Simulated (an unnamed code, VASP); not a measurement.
MgF2: VASP beside the unnamed code

```
Mg F
1.0
    -3.09079    0.00000    0.00000
     1.54539    2.54069   -2.15181
     0.00000   -5.08137   -4.30362
Mg F
2 4
Direct
  0.32301 0.64602 0.82301
  0.82301 0.64602 0.32301
  0.26385 0.52770 0.50641
  0.76385 0.52770 0.00641
  0.00641 0.01281 0.76385
  0.50641 0.01281 0.26385
```

Alike in both runs: task single point; functional PBE; k mesh 6 × 6 × 2; occupations gaussian, width 0.1 eV; no spin polarisation.

|  | VASP | unnamed code |
| --- | --- | --- |
| version | VASP 6.6.1 | unnamed code |
| potentials or method | VASP PAW PBE potentials, release 64 (Mg, F), cutoff 600 eV | scalar-relativistic, plane waves, PAW |
| valence electrons in the cell | 32 | 48 |

The unnamed code gave:

| Property | Result |
| --- | --- |
| gap on the k mesh at the Fermi level (eV) | 5.76 |
| least direct gap on the mesh (eV) | 6.37 |
| pressure (GPa) | 0.0 |
| rms of the force components (eV/Å) | 0.000 |

Q: Which values does VASP return?

A: gap on the k mesh at the Fermi level (eV): 5.72; least direct gap on the mesh (eV): 6.33; pressure (GPa): -0.9; rms of the force components (eV/Å): 0.008.

Atom by atom the forces differ by 0.008 eV/Å (rms over components). VASP's potentials hold 32 valence electrons a cell and the unnamed code's 48, so a difference there can come from the potentials and not from the codes.

The k mesh is coarse, so the values compare programs but aren't converged.

Cost of the runs:

- unnamed code: 3.1 s of wall time on 1 thread of an Arm Neoverse V2, started by `dft run input.yaml --threads 1 --pin off --max-ram 2560MiB --backend cpu --events-out ev --progress --plain --runs-dir out`.

Each time is that of a single run on a host shared with other jobs, which can slow it. A time includes anything else that the run computed. The unnamed code was a development build. These times show the scale of the cost.
